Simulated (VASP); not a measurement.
Wanted: the native input for a VASP 6.6.1 run.

```
Task                   : single point
Functional             : PBE
Potentials or basis    : VASP PAW PBE potentials, release 64 (Ru_pv, F, Br)
Cutoff                 : 520 eV
k mesh                 : 12 × 12 × 1
Occupations            : fermi-dirac, width 0.02 eV
Spin                   : no spin polarisation
Dipole correction      : yes
Further INCAR settings : ALGO = Normal; EDIFF = 1e-07; NBANDS = 21
```

The structure of RuBrF lies in POSCAR:

```
RuBrF
1.0
    3.5764108624      0.0000000000      0.0000000000
   -1.7882054312      3.0972626612      0.0000000000
    0.0000000000      0.0000000000     29.3088474904
Ru F Br
1 1 1
Direct
    0.0000000000      0.0000000000      0.3093441566
    0.3333333333      0.6666666667      0.3439914122
    0.6666666667      0.3333333333      0.2678879631
```

One way to write it, as run:

INCAR

```
SYSTEM = RuBrF
  PREC = Accurate
  ENCUT = 520
  EDIFF = 1E-7
  ISMEAR = -1
  SIGMA = 0.02
  LREAL = .FALSE.
  LASPH = .TRUE.
  NELM = 100
  ALGO = Normal
  ISIF = 2
  LWAVE = .FALSE.
  LCHARG = .FALSE.
  LDIPOL = .TRUE.
  IDIPOL = 3
  DIPOL = 0.5 0.5 0.307
  GGA = PE
  NBANDS = 21
```

KPOINTS

```
Automatic mesh
0
G
  12 12 1
  0 0 0
```

Potentials or basis: VASP PAW PBE potentials, release 64 (Ru_pv, F, Br).

The run is started by

```sh
$ cat potpaw_PBE.64/Ru_pv/POTCAR potpaw_PBE.64/F/POTCAR potpaw_PBE.64/Br/POTCAR > POTCAR
$ mpirun -np 1 vasp_std > vasp.out
```

Results of the run:

```
Largest force          : 0.026 eV/Å
Band gap on the k mesh : 1.10 eV (least direct gap 1.42 eV)
```

Wall time 4.9 min on 1 thread of Intel Xeon 8259CL, with other jobs on the host, peak memory 0.51 GiB.
